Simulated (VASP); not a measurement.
SnTe: single point with PBEsol-based global hybrid with 25 % exact exchange

SnTe:

```
Te Sn
1.0
     0.00000    3.08653    3.08653
     3.08653    0.00000    3.08653
     3.08653    3.08653    0.00000
Te Sn
1 1
Direct
  0.50000 0.50000 0.50000
  0.00000 0.00000 0.00000
```

```yaml
Program: VASP 6.6.1
Task: single point
Functional: PBEsol-based global hybrid with 25 % exact exchange
Potentials_or_basis: VASP PAW PBE potentials, release 64 (Te, Sn_d)
Cutoff: 520 eV
k_mesh: 4 × 4 × 4
Occupations: fermi-dirac, width 0.05 eV
Spin: no spin polarisation
Dipole_correction: no
Grid_for_exact_exchange_PRECFOCK: Normal
Share_of_exact_exchange: 0.25
Further_INCAR_settings: ALGO = Normal; EDIFF = 1e-06; NBANDS = 17
```

```json
{
 "Pressure": "1.4 GPa",
 "Band gap on the k mesh": "0.90 eV"
}
```

Levels at points of the mesh, in eV from the valence-band top:
```csv
k point,band 8,band 9,band 10,band 11,band 12,band 13
"(0.00, 0.00, 0.00)",-2.81,-2.81,-2.81,4.67,4.67,4.67
"(0.50, 0.00, 0.00)",-2.41,-2.41,0.00,0.90,1.02,1.02
"(0.50, 0.50, 0.00)",-7.03,-4.76,-4.76,2.74,6.59,6.59
```

Wall time 24 min on 1 thread of AMD EPYC 7R43 64-Core Processor (Zen 3) (shared host), peak memory 0.17 GiB.

Caveat: the k points lie up to 0.44 Å⁻¹ apart; the PAW data sets were made with another functional, which shifts forces and pressure a little; spin-orbit coupling is left out, which moves the levels of the heavy elements. A k mesh can miss the band edges.
